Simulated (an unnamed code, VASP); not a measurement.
# Two plane-wave programs on AlNi

INCAR

```
PREC     = Accurate       # precision mode
ENCUT    = 520            # plane-wave cutoff, eV
EDIFF    = 1E-6           # SCF threshold, eV
ISMEAR   = 0              # smearing method
SIGMA    = 0.15           # smearing width, eV
LREAL    = F              # projectors in reciprocal space
LASPH    = T              # aspherical terms in the spheres
NELM     = 100            # most SCF steps
ALGO     = Fast           # electronic algorithm
ISIF     = 2              # what is computed and relaxed
LWAVE    = F              # write WAVECAR
LCHARG   = F              # write CHGCAR
GGA      = PE             # functional
NBANDS   = 14             # bands
```

Contents of KPOINTS:

```
Automatic mesh
0
Gamma
  16 16 16
```

File POSCAR:

```
AlNi
1.0
    2.1107312062     -2.1106962774      0.0000000000
    2.1107312062      2.1106962774      0.0000000000
    0.0000000000      0.0000000000      2.7458000000
Al Ni
1 1
Direct
    0.0000000000      0.0000000000      0.0000000000
    0.5000000000      0.5000000000      0.5000000000
```

Input for the unnamed code:

```yaml
crystal:
  lattice:
    - [2.1107312062, -2.1106962774, 0.0]
    - [2.1107312062, 2.1106962774, 0.0]
    - [0.0, 0.0, 2.7458]
  atoms:
    - { symbol: Al, position: [0.0, 0.0, 0.0] }
    - { symbol: Ni, position: [0.5, 0.5, 0.5] }
basis:
  ecutwfc: 520.0
kpoints:
  mp_grid: { grid: [16, 16, 16] }
hamiltonian:
  xc: pbe
  pseudopotentials: { kind: paw, paw: { folder: soft_1 } }
scf:
  occupations: { method: gaussian, width: 0.15 }
output:
  forces: true
  stress: true
  eigenvalues: true
```

Alike in both runs: task single point; functional PBE; k mesh 16 × 16 × 16; occupations gaussian, width 0.15 eV; no spin polarisation.

|  | VASP | unnamed code |
| --- | --- | --- |
| version | VASP 6.6.1 | unnamed code |
| potentials or method | VASP PAW PBE potentials, release 64 (Al, Ni) | scalar-relativistic, plane waves, PAW |
| plane-wave cutoff (eV) | 520 | 520 |
| valence electrons in the cell | 13 | 21 |

VASP gave:

| Property | Result |
| --- | --- |
| gap on the k mesh at the Fermi level (eV) | none |
| pressure (GPa) | -1.2 |
| traceless stress, the component that is largest in VASP (GPa) | 5.03 |

Question: Which values does the unnamed code return?

Answer: gap on the k mesh at the Fermi level (eV): none; pressure (GPa): -1.2; traceless stress, the component that is largest in VASP (GPa): 4.95.

A gap of «none» marks a metal or a gap that the smearing closes. VASP's potentials hold 13 valence electrons a cell and the unnamed code's 21, so a difference there can come from the potentials and not from the codes. The unnamed code's warnings: near symmetry operations not taken.

Cost of the runs:

- unnamed code: 16 s of wall time on 2 threads of an Arm Neoverse N1, started by `dft run input.yaml --threads 2 --pin off --max-ram 4096MiB --backend cpu --events-out ev --progress --plain --runs-dir out`.

Each run was timed once on a host shared with other jobs, which can slow it. A run may also have computed things that aren't shown. The unnamed code was a development build.
